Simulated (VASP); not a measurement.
# PrTi2Mn (R-3m) in VASP: single point with PBE

Aim: the single point of PrTi2Mn with PBE.

All numbers are computed with VASP 6.6.1; they aren't measurements. Logs are shortened: lines on timing, memory, paths and dates and some standing lists are left out, and cuts for length are marked.

## 1. The cell of the first run

It takes space group R-3m (No. 166, trigonal). Conventional cell: a = 4.289 Å, b = 4.289 Å, c = 15.992 Å, α = 90.00°, β = 90.00°, γ = 120.00°. Within 3.3 Å of Mn (site symmetry -3m) lie 6 Ti at 2.50 Å. Within 4.0 Å of Pr (site symmetry -3m) lie 8 Ti at 3.02 to 3.39 Å and 6 Mn at 3.64 Å. Within 3.3 Å of Ti (site symmetry 3m) lie 3 Mn at 2.50 Å and 3 Ti at 2.58 Å and 1 Pr at 3.02 Å.

## 2. Single point, PBE

INCAR reads:

```
  PREC = Accurate
  ENCUT = 600
  EDIFF = 1E-6
  ISMEAR = -1
  SIGMA = 0.1
  LREAL = False
  LASPH = True
  NELM = 200
  ALGO = Normal
  ISIF = 2
  LWAVE = False
  LCHARG = False
  GGA = PE
  NBANDS = 33
  GGA_COMPAT = False
  LMAXMIX = 6
```

KPOINTS reads:

```
regular mesh
0
Gamma
  6 6 6
```

POSCAR reads:

```
PrTi2Mn
1.0
    2.1444795400      3.7143433600      0.0000000000
   -2.1444795400      3.7143433600      0.0000000000
    0.0000000000     -2.4762292500      5.3306516100
Mn Pr Ti
1 1 2
Direct
    0.5000000000      0.5000000000      0.5000000000
    0.0000000000      0.0000000000      0.0000000000
    0.1888000000      0.1888000000      0.5664000000
    0.8112000000      0.8112000000      0.4336000000
```

Potentials or basis: VASP PAW PBE potentials, release 64 (Mn_pv, Pr, Ti_sv).

Launch:

```sh
$ cat potpaw_PBE.64/Mn_pv/POTCAR potpaw_PBE.64/Pr/POTCAR potpaw_PBE.64/Ti_sv/POTCAR > POTCAR
$ mpirun -np 1 vasp_std > vasp.out
```

OUTCAR:

```text
PREC = Accurate
   ENCUT = 600
   EDIFF = 1E-6
   ISMEAR = -1
   LREAL = False
   LASPH = True
   NELM = 200
   ISIF = 2
   GGA = PE

 ion  position               nearest neighbor table
   1  0.500  0.500  0.500-   3 2.50   4 2.50   3 2.50   3 2.50   4 2.50   4 2.50
   2  0.000  0.000  0.000-   3 3.02   4 3.02
   3  0.189  0.189  0.566-   1 2.50   1 2.50   1 2.50   4 2.58   4 2.58   4 2.58   2 3.02
   4  0.811  0.811  0.434-   1 2.50   1 2.50   1 2.50   3 2.58   3 2.58   3 2.58   2 3.02

  LATTYP: Found a trigonal (rhomboedric) cell.
 ALAT       =     5.8777177232
 COS(alpha) =     0.7337703880

  Lattice vectors:

 A1 = (   2.1444795400,   1.2381141100,   5.3306516100)
 A2 = (  -2.1444795400,   1.2381141100,   5.3306516100)
 A3 = (   0.0000000000,  -2.4762292500,   5.3306516100)

Analysis of symmetry for initial positions (statically):
=====================================================================
 Subroutine PRICEL returns:
 Original cell was already a primitive cell.

 Routine SETGRP: Setting up the symmetry group for a
 trigonal (rhombohedral) supercell.

 Subroutine GETGRP returns: Found 12 space group operations
 (whereof 12 operations were pure point group operations)
 out of a pool of 12 trial point group operations.

The static configuration has the point symmetry D_3d.

Analysis of symmetry for dynamics (positions and initial velocities):
=====================================================================
 Subroutine PRICEL returns:
 Original cell was already a primitive cell.

 Routine SETGRP: Setting up the symmetry group for a
 trigonal (rhombohedral) supercell.

 Subroutine GETGRP returns: Found 12 space group operations
 (whereof 12 operations were pure point group operations)
 out of a pool of 12 trial point group operations.

The dynamic configuration has the point symmetry D_3d.

 Subroutine INISYM returns: Found 12 space group operations
 (whereof 12 operations are pure point group operations),
 and found     1 'primitive' translations

----------------------------------------------------------------------------------------

                                     Primitive cell

  volume of cell :      84.9208

  direct lattice vectors                    reciprocal lattice vectors
     2.144479540  3.714343360  0.000000000     0.233156806  0.134613295  0.062531451
    -2.144479540  3.714343360  0.000000000    -0.233156806  0.134613295  0.062531451
     0.000000000 -2.476229250  5.330651610     0.000000000  0.000000000  0.187594327

  length of vectors
     4.288955478  4.288955478  5.877717064     0.276392869  0.276392869  0.187594327

  position of ions in fractional coordinates (direct lattice)
     0.500000000  0.500000000  0.500000000
     0.000000000  0.000000000  0.000000000
     0.188800000  0.188800000  0.566400000
     0.811200000  0.811200000  0.433600000

  ion indices of the primitive-cell ions
   primitive index   ion index
                 1           1
                 2           2
                 3           3
                 4           4

----------------------------------------------------------------------------------------

 KPOINTS: regular mesh

Automatic generation of k-mesh.
 Grid dimensions read from file:
 generate k-points for:    6    6    6

 Generating k-lattice:

  Cartesian coordinates                     Fractional coordinates (reciprocal lattice)
     0.038859468  0.022435549  0.010421908     0.166666667  0.000000000 -0.000000000
    -0.038859468  0.022435549  0.010421908     0.000000000  0.166666667 -0.000000000
     0.000000000  0.000000000  0.031265721     0.000000000  0.000000000  0.166666667

  Length of vectors
     0.046065478  0.046065478  0.031265721

  Shift w.r.t. Gamma in fractional coordinates (k-lattice)
     0.000000000  0.000000000  0.000000000

 Subroutine IBZKPT returns following result:
 ===========================================

 Found     32 irreducible k-points:

 Following reciprocal coordinates:
            Coordinates               Weight
  0.000000  0.000000  0.000000      1.000000
  0.166667 -0.000000  0.000000      6.000000
  0.333333 -0.000000  0.000000      6.000000
  0.500000 -0.000000 -0.000000      3.000000
  0.166667  0.166667  0.000000      6.000000
  0.333333  0.166667 -0.000000     12.000000
[... 16 lines left out ...]
  0.333333  0.333333  0.166667      6.000000
  0.500000  0.333333  0.166667     12.000000
 [... further k-points ...]
   k-points           NKPTS =     32   k-points in BZ     NKDIM =     32   number of bands    NBANDS=     33
   number of dos      NEDOS =    301   number of ions     NIONS =      4
   total plane-waves  NPLWV =  62208
   dimension x,y,z NGX =    36 NGY =   36 NGZ =   48
   dimension x,y,z NGXF=    72 NGYF=   72 NGZF=   96
   ions per type =               1   1   2
   NGX,Y,Z   is equivalent  to a cutoff of  13.95, 13.95, 13.58 a.u.
   NGXF,Y,Z  is equivalent  to a cutoff of  27.91, 27.91, 27.15 a.u.
 SYSTEM =  unknown system
   PREC   = accura    normal or accurate (medium, high low for compatibility)
   ISTART =      0    job   : 0-new  1-cont  2-samecut
   ICHARG =      2    charge: 1-file 2-atom 10-const
   ISPIN  =      1    spin polarized calculation?
   LNONCOLLINEAR =      F non collinear calculations
   LSORBIT =      F    spin-orbit coupling
   LASPH  =      T    aspherical Exc in radial PAW
   ENCUT  =  600.0 eV  44.10 Ry    6.64 a.u.   8.57  8.57 11.74*2*pi/ulx,y,z
   NELM   =    200;   NELMIN=  2; NELMDL= -5     # of ELM steps
   EDIFF  = 0.1E-05   stopping-criterion for ELM
   LREAL  =      F    real-space projection
   EDIFFG = 0.1E-04   stopping-criterion for IOM
   NSW    =      0    number of steps for IOM
   IBRION =     -1    ionic relax: 0-MD 1-quasi-New 2-CG
   NFREE  =      0    steps in history (QN), initial steepest desc. (CG)
   ISIF   =      2    stress and relaxation
   ISYM   =      2    0-nonsym 1-usesym 2-fastsym
   POTIM  = 0.5000    time-step for ionic-motion
   TEBEG  =    0.0;   TEEND  =   0.0 temperature during run
   PSTRESS=    0.0 pullay stress
   NELECT =      50.0000    total number of electrons
   NUPDOWN=      -1.0000    fix difference up-down
   EMIN   =  10.00;   EMAX   =-10.00  energy-range for DOS
   EFERMI =   0.00;   METHOD = LEGACY
   ISMEAR =    -1;   SIGMA  =   0.10  broadening in eV -4-tet -1-fermi 0-gaus
   EFERMI_NEDOS =   21; number of points for ismear=-14 and -15
   IALGO  =     38    algorithm
   IMIX   =      4    mixing-type and parameters
     AMIX     =   0.40;   BMIX     =  1.00
     AMIX_MAG =   1.60;   BMIX_MAG =  1.00
  volume/ion in A,a.u.               =      21.23       143.27
  Fermi-wavevector in a.u.,A,eV,Ry     =   1.372124  2.592939 25.616025  1.882725
  Thomas-Fermi vector in A             =   2.497759
   LORBIT       =      0    0 simple, 1 ext, 2 COOP (PROOUT), +10 PAW based schemes
   GGA     = PE    functional components
   LHFCALC =     F    Hartree Fock is set to
   AEXX    =    0.0000 exact exchange contribution
   IVDW    =     0    specifies the selected vdW correction
   LEPSILON=     F    determine dielectric tensor
   LRPA    =     F    only Hartree local field effects (RPA)
 non-spin polarized calculation
  energy-cutoff  :      600.00
  volume of cell :       84.92
 maximum number of plane-waves:      2852
 NGX is ok and might be reduce to    36
   NGX = 17   NGY = 17   NGZ = 23

 number of electron      50.0000011 magnetization

 Free energy of the ion-electron system (eV)
  ---------------------------------------------------
  ext. energy  EPLUGINS =         0.00000000
  ---------------------------------------------------
  free energy    TOTEN  =       -28.13778773 eV

  energy without entropy =      -27.57401856  energy(sigma->0) =      -27.85590314

 E-fermi :   6.6972     XC(G=0): -10.7939

 val. band max:        6.6936584243   @ k =   0.5000   0.1667   0.1667
 cond. band min:       6.6979381155   @ k =   0.3333  -0.0000   0.3333
 fundamental gap:      0.0042796913
 Fermi energy:         6.6971777432

 k-point     1 :       0.0000    0.0000    0.0000
  band No.  band energies     occupation
      1     -49.7909      2.00000
      2     -49.5555      2.00000
      3     -40.6611      2.00000
      4     -40.6611      2.00000
      5     -40.6169      2.00000
      6     -28.9345      2.00000
[... 25 lines left out ...]
     32       7.5692      0.00033
     33       7.9094      0.00001

 k-point     2 :       0.1667   -0.0000    0.0000
  band No.  band energies     occupation
      1     -49.7779      2.00000
      2     -49.5696      2.00000
      3     -40.6614      2.00000
      4     -40.6591      2.00000
      5     -40.6170      2.00000
      6     -28.9316      2.00000
[... 25 lines left out ...]
     32       7.6018      0.00024
     33       7.7208      0.00007

 k-point     3 :       0.3333   -0.0000    0.0000
  band No.  band energies     occupation
      1     -49.7438      2.00000
      2     -49.6060      2.00000
      3     -40.6621      2.00000
      4     -40.6551      2.00000
      5     -40.6171      2.00000
      6     -28.9259      2.00000
[... 25 lines left out ...]
     32       7.2116      0.01160
     33       7.4740      0.00085

 k-point     4 :       0.5000   -0.0000   -0.0000
  band No.  band energies     occupation
      1     -49.7162      2.00000
      2     -49.6347      2.00000
      3     -40.6624      2.00000
      4     -40.6531      2.00000
      5     -40.6172      2.00000
      6     -28.9230      2.00000
[... 25 lines left out ...]
     32       7.1221      0.02816
     33       7.7145      0.00008

 k-point     5 :       0.1667    0.1667    0.0000
  band No.  band energies     occupation
      1     -49.7779      2.00000
      2     -49.5696      2.00000
      3     -40.6614      2.00000
      4     -40.6591      2.00000
      5     -40.6170      2.00000
      6     -28.9324      2.00000
[... 604 lines left out ...]
 k-point    22 :      -0.3333    0.1667    0.1667
  band No.  band energies     occupation
      1     -49.7156      2.00000
      2     -49.6353      2.00000
      3     -40.6608      2.00000
      4     -40.6546      2.00000
      5     -40.6172      2.00000
      6     -28.9238      2.00000
[... 25 lines left out ...]
     32       7.1891      0.01450
     33       7.6544      0.00014

 k-point    23 :       0.3333    0.3333    0.1667
  band No.  band energies     occupation
      1     -49.7438      2.00000
      2     -49.6060      2.00000
      3     -40.6621      2.00000
      4     -40.6551      2.00000
      5     -40.6171      2.00000
      6     -28.9307      2.00000
[... 25 lines left out ...]
     32       7.1728      0.01706
     33       7.5409      0.00043

 k-point    24 :       0.5000    0.3333    0.1667
  band No.  band energies     occupation
      1     -49.7156      2.00000
      2     -49.6353      2.00000
      3     -40.6608      2.00000
      4     -40.6546      2.00000
      5     -40.6172      2.00000
      6     -28.9263      2.00000
[... 25 lines left out ...]
     32       7.2260      0.01005
     33       7.5806      0.00029

 [... further k-points ...]
[... 5 lines left out ...]
  --------------------------------------------------------------------------------------
  -------------------------------------------------------------------------------------
  Total        0.5028890      0.5028879      0.8831713      0.0000000     -0.0000001     -0.0000000
  in kB        9.4878647      9.4878435     16.6625422      0.0000000     -0.0000011     -0.0000000
  external PRESSURE =      11.8794168 kB  Pullay stress =       0.0000000 kB

 VOLUME and BASIS-vectors are now :
 -----------------------------------------------------------------------------
  energy-cutoff  :      600.00
  volume of cell :       84.92
      direct lattice vectors                 reciprocal lattice vectors
     2.144479540  3.714343360  0.000000000     0.233156806  0.134613295  0.062531451
    -2.144479540  3.714343360  0.000000000    -0.233156806  0.134613295  0.062531451
     0.000000000 -2.476229250  5.330651610     0.000000000  0.000000000  0.187594327

 POSITION                                       TOTAL-FORCE (eV/Angst)
 -----------------------------------------------------------------------------------
      0.00000      2.47623      2.66533        -0.000000     -0.000000      0.000000
      0.00000      0.00000      0.00000         0.000000     -0.000000      0.000000
      0.00000     -0.00000      3.01928        -0.000000     -0.000000      1.763630
      0.00000      4.95246      2.31137        -0.000000      0.000000     -1.763630
 -----------------------------------------------------------------------------------
    total drift:                               -0.000000      0.000000     -0.000000

  FREE ENERGIE OF THE ION-ELECTRON SYSTEM (eV)
  ---------------------------------------------------
  free  energy   TOTEN  =       -28.1377877275 eV

  energy  without entropy=      -27.5740185607  energy(sigma->0) =      -27.85590314
```

It took 6.5 min on 1 thread of AMD EPYC 7R43 (Zen 3), shared host; peak memory 0.27 GiB.

Results:

- Free energy: -28.1378 eV
- Pressure: 1.2 GPa
- Largest force: 1.764 eV/Å
- Band gap on the k mesh: zero (band 25 reaches 6.80 eV, above the bottom of band 26 at 6.69 eV)

Forces in eV/Å, atoms in the order of the input:
```
Mn   0.000  0.000  0.000
Pr   0.000  0.000  0.000
Ti   0.000  0.000  1.764
Ti   0.000  0.000 -1.764
```

Stress tensor (GPa, compression positive):
```
0.95 0.00 0.00
0.00 0.95 0.00
0.00 0.00 1.67
```

Levels at points of the mesh, in eV from the Fermi level:
| k point | band 21 | band 22 | band 23 | band 24 | band 25 | band 26 | band 27 | band 28 |
| --- | --- | --- | --- | --- | --- | --- | --- | --- |
| (0.00, 0.00, 0.00) | -0.88 | -0.59 | -0.59 | -0.11 | 0.10 | 0.10 | 0.12 | 0.32 |
| (0.50, 0.00, 0.00) | -1.04 | -0.98 | -0.43 | -0.11 | 0.04 | 0.21 | 0.24 | 0.25 |
| (0.50, 0.50, 0.00) | -0.99 | -0.67 | -0.38 | -0.31 | -0.21 | 0.16 | 0.20 | 0.22 |
| (0.00, 0.00, 0.50) | -1.21 | -0.76 | -0.52 | -0.52 | -0.42 | 0.04 | 0.25 | 0.25 |

Caveat: spin-orbit coupling is left out, which moves the levels of the heavy elements; without U or exact exchange the f levels are misplaced, which can close gaps and shift moments and volumes; forces of over 1 eV/Å act on the atoms, so gaps and moduli don't describe the material at rest. Spin polarisation is off, so any magnetic state and its effect on volume and gap are missing.
